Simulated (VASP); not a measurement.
# MgSe (I4/mmm) in VASP: further runs

Runs on MgSe. Level: PBE. Tasks: single point.

All numbers are computed with VASP 6.6.1; they aren't measurements. Logs are shortened: lines on timing, memory, paths and dates and some standing lists are left out, and cuts for length are marked.

## (1) The cell of the first run

Symmetry: I4/mmm, No. 139, tetragonal system. The conventional cell has a = 3.870 Å, b = 3.870 Å, c = 5.254 Å, α = 90.00°, β = 90.00°, γ = 90.00°. Within 3.5 Å of Mg (site symmetry 4/mmm) lie 6 Se at 2.63 to 2.74 Å. Se (site symmetry 4/mmm) has 6 Mg at 2.63 to 2.74 Å within 3.5 Å.

## (2) Single point, PBE (uniaxial z strain -4.0%)

INCAR

```
ALGO = Normal
EDIFF = 1E-6
ENCUT = 600
GGA = PE
GGA_COMPAT = False
ISIF = 2
ISMEAR = 0
LASPH = True
LCHARG = True
LELF = True
LREAL = False
LVHAR = True
LWAVE = False
NBANDS = 11
NELM = 120
PREC = Accurate
SIGMA = 0.01
```

KPOINTS

```
k-points
0
Gamma
  4 4 4
```

POSCAR

```
MgSe
1.0
    0.0000000000      2.7362693761      2.6268186010
    2.7362693761      0.0000000000      2.6268186010
    2.7362693761      2.7362693761      0.0000000000
Mg Se
1 1
Direct
    0.0000000000      0.0000000000      0.0000000000
    0.5000000000      0.5000000000      0.5000000000
```

Potentials or basis: VASP PAW PBE potentials, release 64 (Mg, Se).

Command:

```
$ cat potpaw_PBE.64/Mg/POTCAR potpaw_PBE.64/Se/POTCAR > POTCAR
$ mpirun -np 1 vasp_std > vasp.out
```

OUTCAR:

```text
EDIFF = 1E-6
   ENCUT = 600
   GGA = PE
   ISIF = 2
   ISMEAR = 0
   LASPH = True
   LREAL = False
   NELM = 120
   PREC = Accurate

 ion  position               nearest neighbor table
   1  0.000  0.000  0.000-   2 2.63   2 2.63   2 2.74   2 2.74   2 2.74   2 2.74
   2  0.500  0.500  0.500-   1 2.63   1 2.63   1 2.74   1 2.74   1 2.74   1 2.74

  LATTYP: Found a body centered tetragonal cell.
 ALAT       =     3.8696692620
 C/A-ratio  =     1.3576450198

  Lattice vectors:

 A1 = (   0.0000000000,  -2.7362693761,  -2.6268186010)
 A2 = (   0.0000000000,   2.7362693761,  -2.6268186010)
 A3 = (   2.7362693761,   0.0000000000,   2.6268186010)

Analysis of symmetry for initial positions (statically):
=====================================================================
 Subroutine PRICEL returns:
 Original cell was already a primitive cell.

 Routine SETGRP: Setting up the symmetry group for a
 body centered tetragonal supercell.

 Subroutine GETGRP returns: Found 16 space group operations
 (whereof 16 operations were pure point group operations)
 out of a pool of 16 trial point group operations.

The static configuration has the point symmetry D_4h.

Analysis of symmetry for dynamics (positions and initial velocities):
=====================================================================
 Subroutine PRICEL returns:
 Original cell was already a primitive cell.

 Routine SETGRP: Setting up the symmetry group for a
 body centered tetragonal supercell.

 Subroutine GETGRP returns: Found 16 space group operations
 (whereof 16 operations were pure point group operations)
 out of a pool of 16 trial point group operations.

The dynamic configuration has the point symmetry D_4h.

 Subroutine INISYM returns: Found 16 space group operations
 (whereof 16 operations are pure point group operations),
 and found     1 'primitive' translations

----------------------------------------------------------------------------------------

                                     Primitive cell

  volume of cell :      39.3349

  direct lattice vectors                    reciprocal lattice vectors
     0.000000000  2.736269376  2.626818601    -0.182730547  0.182730547  0.190344320
     2.736269376  0.000000000  2.626818601     0.182730547 -0.182730547  0.190344320
     2.736269376  2.736269376  0.000000000     0.182730547  0.182730547 -0.190344320

  length of vectors
     3.793065523  3.793065523  3.869669262     0.320954616  0.320954616  0.320954616
[... 75 lines left out ...]
   ISIF   =      2    stress and relaxation
   ISYM   =      2    0-nonsym 1-usesym 2-fastsym
   POTIM  = 0.5000    time-step for ionic-motion
   TEBEG  =    0.0;   TEEND  =   0.0 temperature during run
   PSTRESS=    0.0 pullay stress
   NELECT =       8.0000    total number of electrons
   NUPDOWN=      -1.0000    fix difference up-down
   EMIN   =  10.00;   EMAX   =-10.00  energy-range for DOS
   EFERMI =   0.00;   METHOD = LEGACY
   ISMEAR =     0;   SIGMA  =   0.01  broadening in eV -4-tet -1-fermi 0-gaus
   EFERMI_NEDOS =   21; number of points for ismear=-14 and -15
   IALGO  =     38    algorithm
   IMIX   =      4    mixing-type and parameters
     AMIX     =   0.40;   BMIX     =  1.00
     AMIX_MAG =   1.60;   BMIX_MAG =  1.00
  volume/ion in A,a.u.               =      19.67       132.72
  Fermi-wavevector in a.u.,A,eV,Ry     =   0.962747  1.819328 12.610996  0.926882
  Thomas-Fermi vector in A             =   2.092233
   LORBIT       =      0    0 simple, 1 ext, 2 COOP (PROOUT), +10 PAW based schemes
   GGA     = PE    functional components
   LHFCALC =     F    Hartree Fock is set to
   AEXX    =    0.0000 exact exchange contribution
   IVDW    =     0    specifies the selected vdW correction
   LEPSILON=     F    determine dielectric tensor
   LRPA    =     F    only Hartree local field effects (RPA)
 non-spin polarized calculation
 Gauss-broadening in eV      SIGMA  =   0.01
  energy-cutoff  :      600.00
  volume of cell :       39.33
 maximum number of plane-waves:      1326
   NGX = 15   NGY = 15   NGZ = 15

 number of electron       8.0000000 magnetization

 Free energy of the ion-electron system (eV)
  ---------------------------------------------------
  ext. energy  EPLUGINS =         0.00000000
  ---------------------------------------------------
  free energy    TOTEN  =        -7.37314887 eV

  energy without entropy =       -7.37314887  energy(sigma->0) =       -7.37314887

 E-fermi :   3.6538     XC(G=0):  -9.5942

 val. band max:        3.5811556799   @ k =   0.0000   0.0000   0.0000
 cond. band min:       5.2160519242   @ k =   0.5000   0.5000   0.0000
 fundamental gap:      1.6348962443
 Fermi energy:         3.6537992832

 k-point     1 :       0.0000    0.0000    0.0000
  band No.  band energies     occupation
      1      -9.6000      2.00000
      2       3.3619      2.00000
      3       3.5812      2.00000
      4       3.5812      2.00000
      5       6.2965      0.00000
      6      10.7673      0.00000
      7      10.7673      0.00000
      8      11.1584      0.00000
      9      13.1906      0.00000
     10      13.8075      0.00000
     11      14.5170      0.00000
[... 155 lines left out ...]
 k-point    13 :      -0.2500    0.2500    0.5000
  band No.  band energies     occupation
      1      -8.0523      2.00000
      2       0.1111      2.00000
      3       0.1111      2.00000
      4       0.6585      2.00000
      5       8.4168      0.00000
      6      10.8809      0.00000
      7      11.3656      0.00000
      8      11.3656      0.00000
      9      16.5790      0.00000
     10      16.5790      0.00000
     11      18.0473      0.00000

------------------------ aborting loop because EDIFF is reached ----------------------------------------

  FORCE on cell =-STRESS in cart. coord.  units (eV):
  Direction    XX          YY          ZZ          XY          YZ          ZX
  --------------------------------------------------------------------------------------
  -------------------------------------------------------------------------------------
  Total        0.7822109      0.7822109      1.9303791      0.0000000      0.0000000      0.0000000
  in kB       31.8608012     31.8608012     78.6276710      0.0000000      0.0000000      0.0000000
  external PRESSURE =      47.4497578 kB  Pullay stress =       0.0000000 kB

 VOLUME and BASIS-vectors are now :
 -----------------------------------------------------------------------------
  energy-cutoff  :      600.00
  volume of cell :       39.33
      direct lattice vectors                 reciprocal lattice vectors
     0.000000000  2.736269376  2.626818601    -0.182730547  0.182730547  0.190344320
     2.736269376  0.000000000  2.626818601     0.182730547 -0.182730547  0.190344320
     2.736269376  2.736269376  0.000000000     0.182730547  0.182730547 -0.190344320

 POSITION                                       TOTAL-FORCE (eV/Angst)
 -----------------------------------------------------------------------------------
      0.00000      0.00000      0.00000         0.000000      0.000000      0.000000
      2.73627      2.73627      2.62682         0.000000     -0.000000     -0.000000
 -----------------------------------------------------------------------------------
    total drift:                               -0.000000     -0.000000      0.000000

  FREE ENERGIE OF THE ION-ELECTRON SYSTEM (eV)
  ---------------------------------------------------
  free  energy   TOTEN  =        -7.3731488687 eV

  energy  without entropy=       -7.3731488687  energy(sigma->0) =       -7.37314887
```

stdout:

```text
POSCAR found type information on POSCAR MgSe
 POSCAR found :  2 types and       2 ions
 scaLAPACK will be used
 LDA part: xc-table for (Slater+PW92), standard interpolation
 POSCAR, INCAR and KPOINTS ok, starting setup
 FFT: planning ... GRIDC
 FFT: planning ... GRID_SOFT
 FFT: planning ... GRID
 WAVECAR not read
 entering main loop
```

Wall time 7.3 s (1 thread of Intel Xeon Platinum 8559C (Emerald Rapids), shared host); peak memory 0.16 GiB.

What came out:

```
Free energy            : -7.3731 eV
Pressure               : 4.7 GPa
Band gap on the k mesh : 1.63 eV, indirect (least direct gap 2.72 eV)
```

Caveat: the k points lie up to 0.50 Å⁻¹ apart; the cell differs from its parent crystal (uniaxial z strain -4.0%).

## (3) Single point, PBE (uniaxial z strain -4.0%)

Changes to INCAR since step 2:

```diff
@@ -6,3 +6,3 @@
 ISIF = 2
-ISMEAR = 0
+ISMEAR = -1
 LASPH = True
@@ -16,2 +16,2 @@
 PREC = Accurate
-SIGMA = 0.01
+SIGMA = 0.02
```

KPOINTS

```
k-points
0
Gamma
  8 8 8
```

POSCAR is that of step 2.

Potentials or basis: VASP PAW PBE potentials, release 64 (Mg, Se).

Command:

```
$ cat potpaw_PBE.64/Mg/POTCAR potpaw_PBE.64/Se/POTCAR > POTCAR
$ mpirun -np 1 vasp_std > vasp.out
```

Run time: 15 s. Hardware: 1 thread of Intel Xeon Platinum 8559C (Emerald Rapids), shared host; peak memory 0.19 GiB.

It converged, with:

```
Free energy            : -7.4467 eV
Pressure               : 4.3 GPa
Band gap on the k mesh : 1.67 eV, indirect (least direct gap 2.73 eV)
```

Stress tensor (GPa, compression positive):
```
2.69 0.00 0.00
0.00 2.69 0.00
0.00 0.00 7.45
```

Levels at points of the mesh, in eV from the valence-band top:
```tsv
k point	band 1	band 2	band 3	band 4	band 5	band 6	band 7	band 8
(0.00, 0.00, 0.00)	-13.18	-0.22	0.00	0.00	2.73	7.21	7.21	7.60
(0.50, 0.00, 0.00)	-11.99	-5.19	-0.76	-0.63	3.77	5.85	6.33	8.80
(0.50, 0.50, 0.00)	-11.55	-4.47	-2.06	-2.06	1.67	3.70	12.21	12.24
(0.50, 0.00, 0.50)	-11.69	-4.51	-2.05	-1.68	1.86	3.86	11.82	11.86
```

Caveat: the cell differs from its parent crystal (uniaxial z strain -4.0%).
